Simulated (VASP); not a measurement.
A run of VASP 6.6.1:

File INCAR:

```
PREC = Accurate ; ENCUT = 520
EDIFF = 1E-6 ; ISMEAR = 0
SIGMA = 0.02 ; LREAL = F
LASPH = T ; NELM = 80
ALGO = Normal ; ISIF = 2
LWAVE = F ; LCHARG = T
GGA = PE ; LELF = T
LVHAR = T ; NBANDS = 36
```

File KPOINTS:

```
Automatic mesh
0
Gamma
  6 6 2
```

File POSCAR:

```
HgTe
1.0
    4.6424429264      0.0059962511     -0.0007900577
   -2.3160285574      3.9718876761     -0.0128835687
   -0.0017688822     -0.0343290411     10.3483959056
Hg Te
3 3
Direct
    0.2920638526      0.2804832855     -0.0052256170
   -0.0067127915      0.6882725867      0.6532619996
    0.7269363640     -0.0221242107      0.3383654017
    0.4869528383      0.4755015998      0.4779970441
   -0.0017552248      0.5183156589      0.1756623985
    0.4991542618     -0.0173562254      0.8372897504
```

Potentials or basis: VASP PAW PBE potentials, release 64 (Hg, Te).

Command:

```sh
$ cat potpaw_PBE.64/Hg/POTCAR potpaw_PBE.64/Te/POTCAR > POTCAR
$ mpirun -np 1 vasp_std > vasp.out
```

Hardware: 1 thread of Intel Xeon 8259CL, on a shared host.

Task: Estimate the wall time of this run.

Result: Wall time 7.2 min on 1 thread of Intel Xeon 8259CL, with other jobs on the host, peak memory 0.44 GiB. Counts: scf iterations 14, k points 40.
